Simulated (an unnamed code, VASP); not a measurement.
## Two plane-wave programs on Zn4SnN

File INCAR:

```
SYSTEM = Zn4SnN
  PREC = Accurate
  ENCUT = 520
  EDIFF = 1E-6
  ISMEAR = 0
  SIGMA = 0.1
  LREAL = .FALSE.
  LASPH = .TRUE.
  NELM = 60
  ALGO = Normal
  ISIF = 2
  LWAVE = .FALSE.
  LCHARG = .FALSE.
  GGA = PE
  NBANDS = 42
```

Contents of KPOINTS:

```
regular mesh
0
G
  4 4 4
  0 0 0
```

File POSCAR:

```
Zn4SnN
1.0
    2.7096466100     -4.2793125400      0.0000000000
    2.7096466100      4.2793125400      0.0000000000
    0.0000000000      0.0000000000      4.1052324200
Zn Sn N
4 1 1
Direct
    0.3424525300      0.6575474700      0.0000000000
    0.6575474700      0.3424525300      0.0000000000
    0.5000000000      0.0000000000      0.5000000000
    0.0000000000      0.5000000000      0.5000000000
    0.0000000000      0.0000000000      0.0000000000
    0.5000000000      0.5000000000      0.5000000000
```

Input for the unnamed code:

```yaml
crystal:
  lattice:
    - [2.70964661, -4.27931254, 0.0]
    - [2.70964661, 4.27931254, 0.0]
    - [0.0, 0.0, 4.10523242]
  atoms:
    - { symbol: Zn, position: [0.34245253, 0.65754747, 0.0] }
    - { symbol: Zn, position: [0.65754747, 0.34245253, 0.0] }
    - { symbol: Zn, position: [0.5, 0.0, 0.5] }
    - { symbol: Zn, position: [0.0, 0.5, 0.5] }
    - { symbol: Sn, position: [0.0, 0.0, 0.0] }
    - { symbol: "N", position: [0.5, 0.5, 0.5] }
basis:
  ecutwfc: 420
kpoints:
  mp_grid: { grid: [4, 4, 4] }
hamiltonian:
  xc: pbe
scf:
  occupations: { method: gaussian, width: 0.1 }
  lower_state_search: "off"
output:
  forces: true
  stress: true
  eigenvalues: true
```

Change from the starting cell: species swapped into the LaSiNi4 type (Cmmm, No. 65).

Alike in both runs: task single point; functional PBE; k mesh 4 × 4 × 4; occupations gaussian, width 0.1 eV; no spin polarisation.

|  | VASP | unnamed code |
| --- | --- | --- |
| version | VASP 6.6.1 | unnamed code |
| potentials or method | VASP PAW PBE potentials, release 64 (Zn, Sn_d, N) | scalar-relativistic, plane waves, PAW |
| plane-wave cutoff (eV) | 520 | 420 |
| valence electrons in the cell | 67 | 67 |

The unnamed code gave:

```
gap on the k mesh at the Fermi level (eV)                     : none
pressure (GPa)                                                : 0.4
traceless stress, the component that is largest in VASP (GPa) : 2.53
rms of the force components (eV/Å)                            : 0.194
```

**Question.** Estimate VASP's values.

**Answer.** gap on the k mesh at the Fermi level (eV): none; pressure (GPa): 0.7; traceless stress, the component that is largest in VASP (GPa): 2.51; rms of the force components (eV/Å): 0.194.

Atom by atom the forces differ by 0.001 eV/Å (rms over components). A gap of «none» marks a metal or a gap that the smearing closes.

The k mesh is coarse, so the values compare programs but aren't converged.

Run times:

|  | unnamed code | VASP |
| --- | --- | --- |
| wall time | 5.8 s | not given |
| run on | 1 thread | 1 core |
| processor | Intel Xeon at 2.7 GHz | Intel Xeon 6975P-C (Granite Rapids) |
| launch command | `dft run input.yaml --threads 1 --pin off --max-ram 2560MiB --backend cpu --events-out ev --progress --plain --runs-dir out` | `mpirun -np 1 vasp_std > vasp.out` |

Each time is that of a single run on a host shared with other jobs, which can slow it. A time includes anything else that the run computed. The unnamed code was a development build.
